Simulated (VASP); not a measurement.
A run of VASP 6.6.1 is set up as follows.

The input INCAR:

```
ALGO     = Normal         # electronic algorithm
EDIFF    = 1E-6           # SCF threshold, eV
ENCUT    = 600            # plane-wave cutoff, eV
GGA      = CA             # functional
GGA_COMPAT= False        
ISIF     = 2              # what is computed and relaxed
ISMEAR   = 0              # smearing method
LASPH    = True           # aspherical terms in the spheres
LCHARG   = False          # write CHGCAR
LREAL    = False          # projectors in reciprocal space
LWAVE    = False          # write WAVECAR
NBANDS   = 45             # bands
NELM     = 120            # most SCF steps
PREC     = Accurate       # precision mode
SIGMA    = 0.01           # smearing width, eV
```

KPOINTS

```
k-points
0
Gamma
  3 3 7
```

The input POSCAR:

```
Si3N4
1.0
    7.7752999873      0.0000000000      0.0000000000
   -3.8876499936      6.7336073110      0.0000000000
    0.0000000000      0.0000000000      2.8993000000
Si N
6 8
Direct
    0.7704467693      0.1774583968      0.2500000000
    0.5929883725      0.7704467693      0.7500000000
    0.8225416032      0.5929883725      0.2500000000
    0.2295532307      0.8225416032      0.7500000000
    0.4070116275      0.2295532307      0.2500000000
    0.1774583968      0.4070116275      0.7500000000
    0.0314207881      0.3308931814      0.2500000000
    0.7005276067      0.0314207881      0.7500000000
    0.6691068186      0.7005276067      0.2500000000
    0.9685792119      0.6691068186      0.7500000000
    0.2994723933      0.9685792119      0.2500000000
    0.3308931814      0.2994723933      0.7500000000
    0.6666666667      0.3333333333      0.2500000000
    0.3333333333      0.6666666667      0.7500000000
```

Potentials or basis: VASP PAW LDA potentials, release 64 (Si, N).

Command:

```console
$ cat potpaw_LDA.64/Si/POTCAR potpaw_LDA.64/N/POTCAR > POTCAR
$ mpirun -np 1 vasp_std > vasp.out
```

**Question.** Estimate the band gap on the k mesh.

**Answer.** 4.18 eV (least direct gap 4.42 eV).

**Question.** What does it give for the largest force?

**Answer.** 0.010 eV/Å.

Forces on the atoms (eV/Å):
```
Si   0.003  0.001  0.000
Si   0.001  0.003  0.000
Si  -0.002  0.003  0.000
Si  -0.003 -0.001  0.000
Si  -0.001 -0.003  0.000
Si   0.002 -0.003  0.000
N   -0.009 -0.004  0.000
N   -0.001 -0.010  0.000
N    0.008 -0.006  0.000
N    0.009  0.004  0.000
N    0.001  0.010  0.000
N   -0.008  0.006  0.000
N    0.000  0.000  0.000
N    0.000  0.000  0.000
```

 A k mesh can miss the band edges.

Time and hardware: the LDA single point behind this (14 atoms in its input) needed 63 s of wall time on one MPI rank of Intel Xeon (Emerald Rapids). The host was shared with other jobs, which can slow a run.
